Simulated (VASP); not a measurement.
Set up this calculation in VASP 6.6.1, as the native input.

```yaml
Task: relaxation of cell and atoms
Functional: LDA
Potentials_or_basis: VASP PAW LDA potentials, release 64 (Fe_sv)
Cutoff: 600 eV
k_mesh: 11 × 11 × 11
Occupations: fermi-dirac, width 0.1 eV
Spin: no spin polarisation
Dipole_correction: no
Further_INCAR_settings: ALGO = Normal; EDIFF = 1e-07; IBRION = 2; EDIFFG = -0.01; NSW = 80; ISIF = 3
```

The structure of Fe lies in POSCAR:

```
Fe
1.0
    0.0000000000      2.5145090540      2.5145090540
    2.5145090540      0.0000000000      2.5145090540
    2.5145090540      2.5145090540      0.0000000000
Fe
2
Direct
    0.1250000000      0.1250000000      0.1250000000
    0.8750000000      0.8750000000      0.8750000000
```

This isn't the form of Fe at room conditions, which is bcc.

These files were run (other wordings do the same):

INCAR

```
SYSTEM = Fe
ALGO = Normal ; EDIFF = 1E-7
EDIFFG = -0.01 ; ENCUT = 600
GGA_COMPAT = .FALSE. ; IBRION = 2
ISIF = 3 ; ISMEAR = -1
LASPH = .TRUE. ; LCHARG = .FALSE.
LREAL = .FALSE. ; LWAVE = .FALSE.
NELM = 120 ; NELMIN = 4
NSW = 80 ; PREC = Accurate
SIGMA = 0.1
```

KPOINTS

```
k-points
0
G
  11 11 11
  0 0 0
```

Potentials or basis: VASP PAW LDA potentials, release 64 (Fe_sv).

Command:

```bash
$ cat potpaw_LDA.64/Fe_sv/POTCAR > POTCAR
$ mpirun -np 1 vasp_std > vasp.out
```

It gave:

| Quantity | Value |
| --- | --- |
| Relaxed volume | 13.37 Å³/atom |
| Relaxed cell | a = 3.357 Å, b = 3.357 Å, c = 3.357 Å, α = 60.00°, β = 60.00°, γ = 60.00° |
| Space group after relaxing (to 0.1 Å) | Fd-3m (No. 227) |
| Energy gained by relaxing | 219.8 meV/atom |
| Ionic steps | 7 |
| Pressure after relaxing | 0.0 GPa |
| Band gap on the k mesh | zero (bands 16 and 17 overlap by 0.74 eV) |

Caveat: the volume moved by over 15 % at a fixed basis, so the end points are rough; the run has no spin polarisation.

Run time: 110 s on 1 thread of AMD EPYC 9R45 96-Core Processor (Zen 5), on a shared host, peak memory 0.13 GiB.
